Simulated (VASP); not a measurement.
# Rh (Fm-3m) in VASP: further runs, part 2 of 2

VASP 6.6.1.

## Step 3: Density of states, PBE

The input, POSCAR:

```
Rh
1.0
    0.0000000000      1.8978500000      1.8978500000
    1.8978500000      0.0000000000      1.8978500000
    1.8978500000      1.8978500000      0.0000000000
Rh
1
Direct
    0.0000000000      0.0000000000      0.0000000000
```

The input, INCAR.step1:

```
PREC     = Accurate       # precision mode
ENCUT    = 520            # plane-wave cutoff, eV
EDIFF    = 1E-7           # SCF threshold, eV
ISMEAR   = -1             # smearing method
SIGMA    = 0.05           # smearing width, eV
LREAL    = F              # projectors in reciprocal space
LASPH    = T              # aspherical terms in the spheres
NELM     = 60             # most SCF steps
ALGO     = Normal         # electronic algorithm
ISIF     = 2              # what is computed and relaxed
LWAVE    = F              # write WAVECAR
LCHARG   = T              # write CHGCAR
LMAXMIX  = 4              # l up to which the mixer works
GGA      = PE             # functional
NBANDS   = 14             # bands
```

The input, KPOINTS.step1:

```
regular mesh
0
Gamma
  7 7 7
```

The input, INCAR.step2:

```
PREC     = Accurate       # precision mode
ENCUT    = 520            # plane-wave cutoff, eV
EDIFF    = 1E-7           # SCF threshold, eV
ISMEAR   = -5             # smearing method
SIGMA    = 0.05           # smearing width, eV
LREAL    = F              # projectors in reciprocal space
LASPH    = T              # aspherical terms in the spheres
NELM     = 60             # most SCF steps
ALGO     = Normal         # electronic algorithm
ISIF     = 2              # what is computed and relaxed
LWAVE    = F              # write WAVECAR
LCHARG   = F              # write CHGCAR
LMAXMIX  = 4              # l up to which the mixer works
GGA      = PE             # functional
LORBIT   = 10             # projections on sites
NBANDS   = 14             # bands
NEDOS    = 2001           # points of the DOS
ICHARG   = 11             # starting density
```

The input, KPOINTS.step2:

```
regular mesh
0
Gamma
  11 11 11
```

Potentials or basis: VASP PAW PBE potentials, release 64 (Rh_pv).

Run with:

```sh
cat potpaw_PBE.64/Rh_pv/POTCAR > POTCAR
cp INCAR.step1 INCAR
cp KPOINTS.step1 KPOINTS
mpirun -np 1 vasp_std > vasp.out
cp INCAR.step2 INCAR
cp KPOINTS.step2 KPOINTS
mpirun -np 1 vasp_std > vasp.out
```

OUTCAR:

```text
PREC = Accurate
   ENCUT = 520
   EDIFF = 1E-7
   ISMEAR = -5
   LREAL = F
   LASPH = T
   NELM = 60
   ISIF = 2
   GGA = PE
   LORBIT = 10
   ICHARG = 11

 ion  position               nearest neighbor table
   1  0.000  0.000  0.000-

  LATTYP: Found a face centered cubic cell.
 ALAT       =     3.7957000000

  Lattice vectors:

 A1 = (   0.0000000000,   1.8978500000,   1.8978500000)
 A2 = (   1.8978500000,   0.0000000000,   1.8978500000)
 A3 = (   1.8978500000,   1.8978500000,   0.0000000000)

Analysis of symmetry for initial positions (statically):
[... 33 lines left out ...]
                                     Primitive cell

  volume of cell :      13.6715

  direct lattice vectors                    reciprocal lattice vectors
     0.000000000  1.897850000  1.897850000    -0.263456016  0.263456016  0.263456016
     1.897850000  0.000000000  1.897850000     0.263456016 -0.263456016  0.263456016
     1.897850000  1.897850000  0.000000000     0.263456016  0.263456016 -0.263456016

  length of vectors
     2.683965209  2.683965209  2.683965209     0.456319205  0.456319205  0.456319205

  position of ions in fractional coordinates (direct lattice)
     0.000000000  0.000000000  0.000000000

  ion indices of the primitive-cell ions
   primitive index   ion index
                 1           1

----------------------------------------------------------------------------------------

 KPOINTS: regular mesh

Automatic generation of k-mesh.
 Grid dimensions read from file:
 generate k-points for:   11   11   11

 Generating k-lattice:

  Cartesian coordinates                     Fractional coordinates (reciprocal lattice)
    -0.023950547  0.023950547  0.023950547     0.090909091  0.000000000  0.000000000
     0.023950547 -0.023950547  0.023950547     0.000000000  0.090909091  0.000000000
     0.023950547  0.023950547 -0.023950547     0.000000000  0.000000000  0.090909091

  Length of vectors
     0.041483564  0.041483564  0.041483564

  Shift w.r.t. Gamma in fractional coordinates (k-lattice)
     0.000000000  0.000000000  0.000000000

 TETIRR: Found    201 inequivalent tetrahedra from     7986

 Subroutine IBZKPT returns following result:
 ===========================================

 Found     56 irreducible k-points:

 Following reciprocal coordinates:
            Coordinates               Weight
  0.000000  0.000000  0.000000      1.000000
  0.090909  0.000000  0.000000      8.000000
  0.181818  0.000000  0.000000      8.000000
  0.272727  0.000000  0.000000      8.000000
  0.363636  0.000000  0.000000      8.000000
  0.454545  0.000000  0.000000      8.000000
[... 16 lines left out ...]
 -0.272727  0.181818  0.000000     24.000000
 -0.181818  0.181818  0.000000     12.000000
 [... further k-points ...]
   k-points           NKPTS =     56   k-points in BZ     NKDIM =     56   number of bands    NBANDS=     14
   number of dos      NEDOS =   2001   number of ions     NIONS =      1
   total plane-waves  NPLWV =   8000
   dimension x,y,z NGX =    20 NGY =   20 NGZ =   20
   dimension x,y,z NGXF=    40 NGYF=   40 NGZF=   40
   ions per type =               1
   NGX,Y,Z   is equivalent  to a cutoff of  12.39, 12.39, 12.39 a.u.
   NGXF,Y,Z  is equivalent  to a cutoff of  24.78, 24.78, 24.78 a.u.
 SYSTEM =  unknown system
   PREC   = accura    normal or accurate (medium, high low for compatibility)
   ISTART =      0    job   : 0-new  1-cont  2-samecut
   ICHARG =     11    charge: 1-file 2-atom 10-const
   ISPIN  =      1    spin polarized calculation?
   LNONCOLLINEAR =      F non collinear calculations
   LSORBIT =      F    spin-orbit coupling
   LASPH  =      T    aspherical Exc in radial PAW
   ENCUT  =  520.0 eV  38.22 Ry    6.18 a.u.   4.99  4.99  4.99*2*pi/ulx,y,z
   NELM   =     60;   NELMIN=  2; NELMDL=  0     # of ELM steps
   EDIFF  = 0.1E-06   stopping-criterion for ELM
   LREAL  =      F    real-space projection
   EDIFFG = 0.1E-05   stopping-criterion for IOM
   NSW    =      0    number of steps for IOM
   IBRION =     -1    ionic relax: 0-MD 1-quasi-New 2-CG
   NFREE  =      0    steps in history (QN), initial steepest desc. (CG)
   ISIF   =      2    stress and relaxation
   ISYM   =      2    0-nonsym 1-usesym 2-fastsym
   POTIM  = 0.5000    time-step for ionic-motion
   TEBEG  =    0.0;   TEEND  =   0.0 temperature during run
   PSTRESS=    0.0 pullay stress
   NELECT =      15.0000    total number of electrons
   NUPDOWN=      -1.0000    fix difference up-down
   EMIN   =  10.00;   EMAX   =-10.00  energy-range for DOS
   EFERMI =   0.00;   METHOD = LEGACY
   ISMEAR =    -5;   SIGMA  =   0.05  broadening in eV -4-tet -1-fermi 0-gaus
   EFERMI_NEDOS =   21; number of points for ismear=-14 and -15
   IALGO  =     38    algorithm
   IMIX   =      4    mixing-type and parameters
     AMIX     =   0.40;   BMIX     =  1.00
     AMIX_MAG =   1.60;   BMIX_MAG =  1.00
  volume/ion in A,a.u.               =      13.67        92.26
  Fermi-wavevector in a.u.,A,eV,Ry     =   1.688496  3.190795 38.790465  2.851019
  Thomas-Fermi vector in A             =   2.770792
   LORBIT       =     10    0 simple, 1 ext, 2 COOP (PROOUT), +10 PAW based schemes
   GGA     = PE    functional components
   LHFCALC =     F    Hartree Fock is set to
   AEXX    =    0.0000 exact exchange contribution
   IVDW    =     0    specifies the selected vdW correction
   LEPSILON=     F    determine dielectric tensor
   LRPA    =     F    only Hartree local field effects (RPA)
 non-spin polarized calculation
 Fermi weights with tetrahedron method with Bloechl corrections
  energy-cutoff  :      520.00
  volume of cell :       13.67
 maximum number of plane-waves:       376

 number of electron      15.0000007 magnetization

 Free energy of the ion-electron system (eV)
  ---------------------------------------------------
  ext. energy  EPLUGINS =         0.00000000
  ---------------------------------------------------
  free energy    TOTEN  =        -7.23523589 eV

  energy without entropy =       -7.23523589  energy(sigma->0) =       -7.23523589

 E-fermi :  11.9892     XC(G=0): -14.0709

 val. band max:       12.4124121928   @ k =   0.4545   0.0000   0.0000
 cond. band min:      11.8331754799   @ k =   0.2727   0.2727   0.0000
 fundamental gap:     -0.5792367129
 Fermi energy:        11.9891545438

 k-point     1 :       0.0000    0.0000    0.0000
  band No.  band energies     occupation
      1     -34.4074      2.00000
      2     -34.4074      2.00000
      3     -34.4074      2.00000
      4       4.0068      2.00000
      5       8.8849      2.00000
      6       8.8849      2.00000
      7       8.8849      2.00000
      8      10.9943      2.00000
      9      10.9943      2.00000
     10      27.9939      0.00000
     11      32.4750      0.00000
     12      33.4988      0.00000
     13      33.4988      0.00000
     14      33.4988      0.00000

 k-point     2 :       0.0909    0.0000    0.0000
  band No.  band energies     occupation
      1     -34.4686      2.00000
      2     -34.4156      2.00000
      3     -34.4156      2.00000
      4       4.3365      2.00000
      5       8.7454      2.00000
      6       9.0098      2.00000
      7       9.0098      2.00000
      8      10.9284      2.00000
      9      10.9284      2.00000
     10      28.4622      0.00000
     11      31.9013      0.00000
     12      32.4770      0.00000
     13      33.9839      0.00000
     14      33.9839      0.00000
[... 343 lines left out ...]
      1     -34.9437      2.00000
      2     -34.6489      2.00000
      3     -34.4929      2.00000
      4       7.0258      2.00000
      5       8.3881      2.00000
      6       8.8071      2.00000
      7       9.7660      2.00000
      8      10.8976      2.00000
      9      14.1387      0.00000
     10      25.0886      0.00000
     11      28.0874      0.00000
     12      31.4520      0.00000
     13      32.4787      0.00000
     14      36.1334      0.00000

 k-point    24 :      -0.1818    0.1818    0.0000
  band No.  band energies     occupation
      1     -34.8202      2.00000
      2     -34.5827      2.00000
      3     -34.4597      2.00000
      4       6.6991      2.00000
      5       7.9779      2.00000
      6       9.0926      2.00000
      7      10.0347      2.00000
      8      10.0926      2.00000
      9      12.6831     -0.05392
     10      27.5248      0.00000
     11      29.0972      0.00000
     12      32.4716      0.00000
     13      33.2489      0.00000
     14      34.1008      0.00000

 [... further k-points ...]
[... 5 lines left out ...]
  --------------------------------------------------------------------------------------
  -------------------------------------------------------------------------------------
  Total        1.0199836      1.0199836      1.0199836      0.0000000      0.0000000      0.0000000
  in kB      119.5330829    119.5330829    119.5330829      0.0000000      0.0000000      0.0000000
  external PRESSURE =     119.5330829 kB  Pullay stress =       0.0000000 kB

 VOLUME and BASIS-vectors are now :
 -----------------------------------------------------------------------------
  energy-cutoff  :      520.00
  volume of cell :       13.67
      direct lattice vectors                 reciprocal lattice vectors
     0.000000000  1.897850000  1.897850000    -0.263456016  0.263456016  0.263456016
     1.897850000  0.000000000  1.897850000     0.263456016 -0.263456016  0.263456016
     1.897850000  1.897850000  0.000000000     0.263456016  0.263456016 -0.263456016

 POSITION                                       TOTAL-FORCE (eV/Angst)
 -----------------------------------------------------------------------------------
      0.00000      0.00000      0.00000        -0.000000      0.000000     -0.000000
 -----------------------------------------------------------------------------------
    total drift:                                0.000000     -0.000000      0.000000

  FREE ENERGIE OF THE ION-ELECTRON SYSTEM (eV)
  ---------------------------------------------------
  free  energy   TOTEN  =        -7.2352358891 eV

  energy  without entropy=       -7.2352358891  energy(sigma->0) =       -7.23523589

 total charge

# of ion       s       p       d       tot
------------------------------------------
    1        0.412   6.304   7.083  13.799
```

Wall time 5.2 s (1 thread of AMD EPYC 9R45 (Zen 5), shared host); peak memory 0.09 GiB.

What came out:

```
Valence electrons inside the program's atomic spheres : Rh 13.80
```

Caveat: the k points lie up to 0.41 Å⁻¹ apart; tetrahedron occupations give inexact forces and stress in metals.

## Step 4: Density of states, RPBE

POSCAR is that of step 3.

The input, INCAR.step1:

```
SYSTEM = Rh
ALGO     = Normal         ! electronic algorithm
EDIFF    = 1E-7           ! SCF threshold, eV
ENCUT    = 520            ! plane-wave cutoff, eV
GGA      = RP             ! functional
ISIF     = 2              ! what is computed and relaxed
ISMEAR   = -1             ! smearing method
LASPH    = .TRUE.         ! aspherical terms in the spheres
LCHARG   = .TRUE.         ! write CHGCAR
LMAXMIX  = 4              ! l up to which the mixer works
LREAL    = .FALSE.        ! projectors in reciprocal space
LWAVE    = .FALSE.        ! write WAVECAR
NBANDS   = 14             ! bands
NELM     = 100            ! most SCF steps
PREC     = Accurate       ! precision mode
SIGMA    = 0.05           ! smearing width, eV
```

The input, KPOINTS.step1:

```
k-points
0
G
  7 7 7
  0 0 0
```

The input, INCAR.step2:

```
SYSTEM = Rh
ALGO     = Normal         ! electronic algorithm
EDIFF    = 1E-7           ! SCF threshold, eV
ENCUT    = 520            ! plane-wave cutoff, eV
GGA      = RP             ! functional
ICHARG   = 11             ! starting density
ISIF     = 2              ! what is computed and relaxed
ISMEAR   = -5             ! smearing method
LASPH    = .TRUE.         ! aspherical terms in the spheres
LCHARG   = .FALSE.        ! write CHGCAR
LMAXMIX  = 4              ! l up to which the mixer works
LORBIT   = 11             ! projections on sites
LREAL    = .FALSE.        ! projectors in reciprocal space
LWAVE    = .FALSE.        ! write WAVECAR
NEDOS    = 1001           ! points of the DOS
NELM     = 100            ! most SCF steps
PREC     = Accurate       ! precision mode
SIGMA    = 0.05           ! smearing width, eV
```

The input, KPOINTS.step2:

```
k-points
0
G
  11 11 11
  0 0 0
```

Run with:

```sh
cat potpaw_PBE.64/Rh_pv/POTCAR > POTCAR
cp INCAR.step1 INCAR
cp KPOINTS.step1 KPOINTS
mpirun -np 1 vasp_std > vasp.out
cp INCAR.step2 INCAR
cp KPOINTS.step2 KPOINTS
mpirun -np 1 vasp_std > vasp.out
```

Wall time 5.2 s (1 thread of AMD EPYC 9R45 (Zen 5), shared host); peak memory 0.09 GiB.

It converged, with:

```
Valence electrons inside the program's atomic spheres : Rh 13.81
```

Levels at points of the mesh, in eV from the Fermi level:
| k point | band 5 | band 6 | band 7 | band 8 | band 9 | band 10 | band 11 |
| --- | --- | --- | --- | --- | --- | --- | --- |
| (0.00, 0.00, 0.00) | -3.10 | -3.10 | -3.10 | -1.00 | -1.00 | 16.01 | 20.56 |

Caveat: the k points lie up to 0.41 Å⁻¹ apart; the PAW data sets were made with another functional, which shifts forces and pressure a little; tetrahedron occupations give inexact forces and stress in metals.

## Step 5: Elastic constants, PBEsol

The input, INCAR:

```
PREC = Accurate
ENCUT = 600
EDIFF = 1E-8
ISMEAR = -1
SIGMA = 0.05
LREAL = False
LASPH = True
NELM = 80
ALGO = Fast
ISIF = 3
LWAVE = False
LCHARG = False
GGA = PS
IBRION = 6
NFREE = 2
POTIM = 0.015
NSW = 1
```

The input, KPOINTS:

```
regular mesh
0
Gamma
  10 10 10
```

POSCAR is that of step 4.

Potentials or basis: VASP PAW PBE potentials, release 64 (Rh_pv).

Run with:

```sh
cat potpaw_PBE.64/Rh_pv/POTCAR > POTCAR
mpirun -np 1 vasp_std > vasp.out
```

OUTCAR:

```text
PREC = Accurate
   ENCUT = 600
   EDIFF = 1E-8
   ISMEAR = -1
   LREAL = False
   LASPH = True
   NELM = 80
   ISIF = 3
   GGA = PS
   IBRION = 6
   NFREE = 2
   POTIM = 0.015
   NSW = 1

 ion  position               nearest neighbor table
   1  0.000  0.000  0.000-

  LATTYP: Found a face centered cubic cell.
[... 770 lines left out ...]
      0.000000  0.000000  0.000000     0.789352   -0.613941    0.000000

   2 f  =    0.000000 THz     0.000000 2PiTHz    0.000000 cm-1     0.000000 meV
             X         Y         Z           dx          dy          dz
      0.000000  0.000000  0.000000    -0.613941   -0.789352    0.000000

   3 f  =    0.000000 THz     0.000000 2PiTHz    0.000000 cm-1     0.000000 meV
             X         Y         Z           dx          dy          dz
      0.000000  0.000000  0.000000     0.000000    0.000000    1.000000

--------------------------------------------------------------------------------------------------------

 ELASTIC MODULI CONTR FROM IONIC RELAXATION (kBar)
 Direction    XX          YY          ZZ          XY          YZ          ZX
 --------------------------------------------------------------------------------
 XX           0.0000      0.0000      0.0000      0.0000      0.0000      0.0000
 YY           0.0000      0.0000      0.0000      0.0000      0.0000      0.0000
 ZZ           0.0000      0.0000      0.0000      0.0000      0.0000      0.0000
 XY           0.0000      0.0000      0.0000      0.0000      0.0000      0.0000
 YZ           0.0000      0.0000      0.0000      0.0000      0.0000      0.0000
 ZX           0.0000      0.0000      0.0000      0.0000      0.0000      0.0000
 --------------------------------------------------------------------------------

 TOTAL ELASTIC MODULI (kBar)
 Direction    XX          YY          ZZ          XY          YZ          ZX
 --------------------------------------------------------------------------------
 XX        4426.8387   2018.9878   2018.9878      0.0000     -0.0000     -0.0000
 YY        2018.9878   4426.8387   2018.9878      0.0000      0.0000     -0.0000
 ZZ        2018.9878   2018.9878   4426.8387     -0.0000     -0.0000      0.0000
 XY           0.0000      0.0000     -0.0000   1982.2503     -0.0000      0.0000
 YZ          -0.0000      0.0000     -0.0000     -0.0000   1982.2503      0.0000
 ZX          -0.0000     -0.0000      0.0000      0.0000      0.0000   1982.2503
 --------------------------------------------------------------------------------
```

OSZICAR:

```text
N       E                     dE             d eps       ncg     rms          rms(c)
DAV:   1     0.125504429077E+03    0.12550E+03   -0.10092E+04  1034   0.162E+03
DAV:   2    -0.713319763734E+01   -0.13264E+03   -0.12734E+03  1058   0.411E+02
DAV:   3    -0.877541638631E+01   -0.16422E+01   -0.16243E+01  1190   0.514E+01
[... 218 lines left out ...]
RMM:   7    -0.815096082651E+01   -0.11073E-05   -0.11728E-05  1114   0.338E-02    0.812E-04
RMM:   8    -0.815096094088E+01   -0.11437E-06   -0.11683E-06  1185   0.126E-02    0.791E-04
RMM:   9    -0.815096094997E+01   -0.90849E-08   -0.20136E-07   972   0.520E-03    0.139E-03
RMM:  10    -0.815096098157E+01   -0.31605E-07   -0.61786E-08   883   0.331E-03    0.306E-04
RMM:  11    -0.815096098250E+01   -0.92996E-09   -0.13604E-08   678   0.133E-03
  15 F= -.81509610E+01 E0= -.81447914E+01  d E =-.123392E-01
```

stdout:

```text
POSCAR found type information on POSCAR Rh
 POSCAR found :  1 types and       1 ions
 scaLAPACK will be used
 -----------------------------------------------------------------------------
|                                                                             |
|                                                                             |
|     You enforced a specific xc type in the INCAR file but a different       |
|     I HOPE YOU KNOW WHAT YOU ARE DOING!                                     |
|                                                                             |
 -----------------------------------------------------------------------------

 LDA part: xc-table for (Slater+PW92), standard interpolation
 POSCAR, INCAR and KPOINTS ok, starting setup
 FFT: planning ... GRIDC
 FFT: planning ... GRID_SOFT
 FFT: planning ... GRID
 WAVECAR not read
 entering main loop
 Found     1 degrees of freedom:
 Adding 6 more for cell shape distortion
 Finite differences POTIM= 0.01500 DOF=   7
 bond charge predicted
 Finite differences progress:
 bond charge predicted
 Finite differences progress:
 bond charge predicted
 Finite differences progress:
 bond charge predicted
 Finite differences progress:
 bond charge predicted
 Finite differences progress:
 bond charge predicted
 Finite differences progress:
 bond charge predicted
 Finite differences progress:
 bond charge predicted
 Finite differences progress:
 bond charge predicted
 Finite differences progress:
 bond charge predicted
 Finite differences progress:
 bond charge predicted
 Finite differences progress:
 bond charge predicted
 Finite differences progress:
 bond charge predicted
 Finite differences progress:
 bond charge predicted
 Finite differences progress:
```

Wall time 4.2 min (1 thread of Intel Xeon Platinum 8375C at 2.90GHz (Ice Lake), shared host); peak memory 0.23 GiB.

Results:

| Item | Value |
| --- | --- |
| Elastic constants C11, C12, C44 | 439, 198, 198 GPa |
| Voigt bulk modulus | 278 GPa |

Elastic tensor in Voigt notation (GPa, in the Cartesian axes of the cell as first typed):
```
439 198 198   0   0   0
198 439 198   0   0   0
198 198 439   0   0   0
  0   0   0 198   0   0
  0   0   0   0 198   0
  0   0   0   0   0 198
```

Clamped-ion elastic tensor (GPa):
```
439 198 198   0   0   0
198 439 198   0   0   0
198 198 439   0   0   0
  0   0   0 198   0   0
  0   0   0   0 198   0
  0   0   0   0   0 198
```

On the elastic constants: the cell is under a tension of 3.8 GPa (a pressure of −3.8 GPa), the mean of the first three numbers on OUTCAR's first "in kB" line. That line isn't among those quoted here. By convention, VASP's IBRION = 6 tables give the curvature of the energy in logarithmic strain, while the moduli and stability follow from the slopes of stress against strain. In a stressed cell the two differ by the pressure in the nine constants of the upper-left block (C11, C12, …, C33). So 3.8 GPa was taken from those nine, and the others, such as C44, are unchanged. That makes C11 439 GPa in place of 443, and the Voigt bulk modulus 278 GPa in place of 282. The table in the OUTCAR excerpt is as VASP printed it.

Caveat: the cell is under stress, which shifts elastic constants; the PAW data sets were made with another functional, which shifts forces and pressure a little.
